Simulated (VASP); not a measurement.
# PmP (Fm-3m) in VASP: single point with PBE+U

Aim: the single point of PmP with PBE+U.

All numbers are computed with VASP 6.6.1; they aren't measurements. Logs are shortened: lines on timing, memory, paths and dates and some standing lists are left out, and cuts for length are marked.

## 1. The cell of the first run

It takes space group Fm-3m (No. 225, cubic). Conventional cell: a = 5.840 Å, b = 5.840 Å, c = 5.840 Å, α = 90.00°, β = 90.00°, γ = 90.00°. Within 3.8 Å of Pm (site symmetry m-3m) lie 6 P at 2.92 Å. Within 3.8 Å of P (site symmetry m-3m) lie 6 Pm at 2.92 Å.

## 2. Single point, PBE+U, collinear spin, ferromagnetic start

The input, INCAR:

```
SYSTEM = PmP
PREC = Accurate ; ENCUT = 600
EDIFF = 1E-6 ; ISMEAR = -1
SIGMA = 0.1 ; LREAL = .False.
LASPH = .True. ; NELM = 200
ALGO = Normal ; ISIF = 2
LWAVE = .False. ; LCHARG = .True.
ISPIN = 2 ; MAGMOM = 4 0
LORBIT = 11 ; LMAXMIX = 6
LDAU = .True. ; LDAUTYPE = 2
LDAUL = 3 -1 ; LDAUU = 4 0
LDAUJ = 0 0 ; LDAUPRINT = 1
GGA = PE ; LELF = .True.
LVHAR = .True. ; NBANDS = 21
GGA_COMPAT = .False.
```

The input, KPOINTS:

```
regular mesh
0
Gamma
  6 6 6
  0 0 0
```

The input, POSCAR:

```
PmP
1.0
    0.0000000000      2.9200000000      2.9200000000
    2.9200000000      0.0000000000      2.9200000000
    2.9200000000      2.9200000000      0.0000000000
Pm P
1 1
Direct
    0.0000000000      0.0000000000      0.0000000000
    0.5000000000      0.5000000000      0.5000000000
```

Potentials or basis: VASP PAW PBE potentials, release 64 (Pm, P).

Command:

```sh
$ cat potpaw_PBE.64/Pm/POTCAR potpaw_PBE.64/P/POTCAR > POTCAR
$ mpirun -np 1 vasp_std > vasp.out
```

OUTCAR:

```text
SYSTEM = PmP
   PREC = Accurate
   ENCUT = 600
   EDIFF = 1E-6
   ISMEAR = -1
   LREAL = .False.
   LASPH = .True.
   NELM = 200
   ISIF = 2
   ISPIN = 2
   LORBIT = 11
   GGA = PE

 ion  position               nearest neighbor table
   1  0.000  0.000  0.000-   2 2.92   2 2.92   2 2.92   2 2.92   2 2.92   2 2.92
   2  0.500  0.500  0.500-   1 2.92   1 2.92   1 2.92   1 2.92   1 2.92   1 2.92

  LATTYP: Found a face centered cubic cell.
 ALAT       =     5.8400000000

  Lattice vectors:

 A1 = (   0.0000000000,   2.9200000000,   2.9200000000)
 A2 = (   2.9200000000,   0.0000000000,   2.9200000000)
 A3 = (   2.9200000000,   2.9200000000,   0.0000000000)

Analysis of symmetry for initial positions (statically):
=====================================================================
 Subroutine PRICEL returns:
 Original cell was already a primitive cell.

 Routine SETGRP: Setting up the symmetry group for a
 face centered cubic supercell.

 Subroutine GETGRP returns: Found 48 space group operations
 (whereof 48 operations were pure point group operations)
 out of a pool of 48 trial point group operations.

The static configuration has the point symmetry O_h .

Analysis of symmetry for dynamics (positions and initial velocities):
=====================================================================
 Subroutine PRICEL returns:
 Original cell was already a primitive cell.

 Routine SETGRP: Setting up the symmetry group for a
 face centered cubic supercell.

 Subroutine GETGRP returns: Found 48 space group operations
 (whereof 48 operations were pure point group operations)
 out of a pool of 48 trial point group operations.

The dynamic configuration has the point symmetry O_h .

Analysis of structural, dynamic, and magnetic symmetry:
=====================================================================
 Subroutine PRICEL returns:
[... 178 lines left out ...]
  o =  0.4020  v = -0.7906 -0.0000 -0.6124 -0.0011  0.0019  0.0000 -0.0025  0.0000  0.0000  0.0000  0.0000  0.0000  0.0000  0.0000      0.0000  0.0000  0.0000  0.0000  0.0000  0.0000  0.0000  0.0000  0.0000  0.0000  0.0000  0.0000  0.0000  0.0000
  o =  0.9778  v = -0.0003 -0.0000  0.0004  0.0000 -0.3135 -0.9180 -0.2428  0.0000  0.0000  0.0000  0.0000  0.0000  0.0000  0.0000      0.0000  0.0000  0.0000  0.0000  0.0000  0.0000  0.0000  0.0000  0.0000  0.0000  0.0000  0.0000  0.0000  0.0000
  o =  0.9778  v =  0.0012 -0.0000 -0.0015 -0.0000  0.7258 -0.3965  0.5622  0.0000  0.0000  0.0000  0.0000  0.0000  0.0000  0.0000      0.0000  0.0000  0.0000  0.0000  0.0000  0.0000  0.0000  0.0000  0.0000  0.0000  0.0000  0.0000  0.0000  0.0000
  o =  0.9778  v =  0.6124 -0.0000 -0.7906  0.0000 -0.0016  0.0003 -0.0012  0.0000  0.0000  0.0000  0.0000  0.0000  0.0000  0.0000      0.0000  0.0000  0.0000  0.0000  0.0000  0.0000  0.0000  0.0000  0.0000  0.0000  0.0000  0.0000  0.0000  0.0000

 number of electron      20.0000000 magnetization       4.0795678

 Free energy of the ion-electron system (eV)
  ---------------------------------------------------
  ext. energy  EPLUGINS =         0.00000000
  ---------------------------------------------------
  free energy    TOTEN  =       -14.23934008 eV

  energy without entropy =      -14.06414059  energy(sigma->0) =      -14.15174033

 E-fermi :   5.6022     XC(G=0): -10.1290

 val. band max:        5.6007911217   @ k =  -0.3333   0.3333   0.0000
 cond. band min:       5.6029772856   @ k =  -0.3333   0.1667   0.0000
 fundamental gap:      0.0021861639
 Fermi energy:         5.6022009282

 spin component 1

 k-point     1 :       0.0000    0.0000    0.0000
  band No.  band energies     occupation
      1     -32.7981      1.00000
      2     -12.9190      1.00000
      3     -12.9190      1.00000
      4     -12.9190      1.00000
      5      -3.9952      1.00000
      6       2.7763      1.00000
[... 373 lines left out ...]
     20      11.4062      0.00000
     21      13.7241      0.00000
 Fermi energy:         5.6022009282

 spin component 2

 k-point     1 :       0.0000    0.0000    0.0000
  band No.  band energies     occupation
      1     -30.8723      1.00000
      2     -11.5549      1.00000
      3     -11.5549      1.00000
      4     -11.5549      1.00000
      5      -4.0666      1.00000
      6       5.9222      0.03917
[... 373 lines left out ...]
     20      12.0331      0.00000
     21      14.1250      0.00000

------------------------ aborting loop because EDIFF is reached ----------------------------------------

  FORCE on cell =-STRESS in cart. coord.  units (eV):
  Direction    XX          YY          ZZ          XY          YZ          ZX
  --------------------------------------------------------------------------------------
  -------------------------------------------------------------------------------------
  Total        0.4035077      0.4035077      0.4035077      0.0000000      0.0000000     -0.0000000
  in kB       12.9832633     12.9832633     12.9832633      0.0000000      0.0000000     -0.0000000
  external PRESSURE =      12.9832633 kB  Pullay stress =       0.0000000 kB

 VOLUME and BASIS-vectors are now :
 -----------------------------------------------------------------------------
  energy-cutoff  :      600.00
  volume of cell :       49.79
      direct lattice vectors                 reciprocal lattice vectors
     0.000000000  2.920000000  2.920000000    -0.171232877  0.171232877  0.171232877
     2.920000000  0.000000000  2.920000000     0.171232877 -0.171232877  0.171232877
     2.920000000  2.920000000  0.000000000     0.171232877  0.171232877 -0.171232877

 POSITION                                       TOTAL-FORCE (eV/Angst)
 -----------------------------------------------------------------------------------
      0.00000      0.00000      0.00000         0.000000      0.000000      0.000000
      2.92000      2.92000      2.92000         0.000000     -0.000000     -0.000000
 -----------------------------------------------------------------------------------
    total drift:                               -0.000000      0.000000      0.000000

  FREE ENERGIE OF THE ION-ELECTRON SYSTEM (eV)
  ---------------------------------------------------
  free  energy   TOTEN  =       -14.2393400800 eV

  energy  without entropy=      -14.0641405858  energy(sigma->0) =      -14.15174033

 total charge

# of ion       s       p       d       f       tot
--------------------------------------------------
    1        2.007   5.584   0.508   4.165  12.263
    2        1.038   1.518   0.000   0.000   2.556
--------------------------------------------------
tot          3.044   7.102   0.508   4.165  14.819

 magnetization (x)

# of ion       s       p       d       f       tot
--------------------------------------------------
    1       -0.015   0.002   0.033   4.109   4.128
    2       -0.010  -0.095   0.000   0.000  -0.104
--------------------------------------------------
tot         -0.025  -0.093   0.033   4.109   4.023
```

stdout:

```text
POSCAR found type information on POSCAR PmP
 POSCAR found :  2 types and       2 ions
 scaLAPACK will be used
 LDA part: xc-table for (Slater+PW92), standard interpolation
 POSCAR, INCAR and KPOINTS ok, starting setup
 FFT: planning ... GRIDC
 FFT: planning ... GRID_SOFT
 FFT: planning ... GRID
 WAVECAR not read
 entering main loop
```

Wall time 82 s (1 thread of Intel Xeon 8481C, shared host); peak memory 0.25 GiB.

What came out:

```
Free energy                                           : -14.2393 eV
Pressure                                              : 1.3 GPa
Net moment                                            : 4.08 μB per cell
Site moments                                          : Pm +4.13; P -0.10 μB
Valence electrons inside the program's atomic spheres : Pm 12.26; P 2.56
```

Levels at points of the mesh, in eV from the Fermi level:
Spin up:
```csv
k point,band 9,band 10,band 11,band 12,band 13,band 14
"(0.00, 0.00, 0.00)",-0.70,-0.70,-0.70,1.62,1.62,1.62
"(0.50, 0.00, 0.00)",-2.82,-1.68,-1.68,-0.02,0.02,0.02
"(0.50, 0.50, 0.00)",-1.49,-0.48,-0.48,-0.12,0.00,0.67
```
Spin down:
| k point | band 6 | band 7 | band 8 | band 9 | band 10 | band 11 |
| --- | --- | --- | --- | --- | --- | --- |
| (0.00, 0.00, 0.00) | 0.32 | 0.32 | 0.32 | 2.20 | 2.20 | 2.20 |
| (0.50, 0.00, 0.00) | -3.42 | -1.64 | -1.64 | 3.34 | 4.07 | 4.16 |
| (0.50, 0.50, 0.00) | -1.38 | -0.17 | -0.17 | 0.16 | 3.97 | 4.13 |

Eigenvalues of the final occupation matrices:
| site | spin | trace | eigenvalues |
| --- | --- | --- | --- |
| site 1 f | 1 | 4.14 | 0.00 0.40 0.40 0.40 0.98 0.98 0.98 |
| site 1 f | 2 | 0.03 | 0.00 0.00 0.00 0.00 0.01 0.01 0.01 |

Caveat: the magnetic or orbital state may not be the lowest; spin-orbit coupling is left out, which moves the levels of the heavy elements; the U is typed as a test and isn't derived for this compound. The state reached can hang on the start; a lower one may exist.
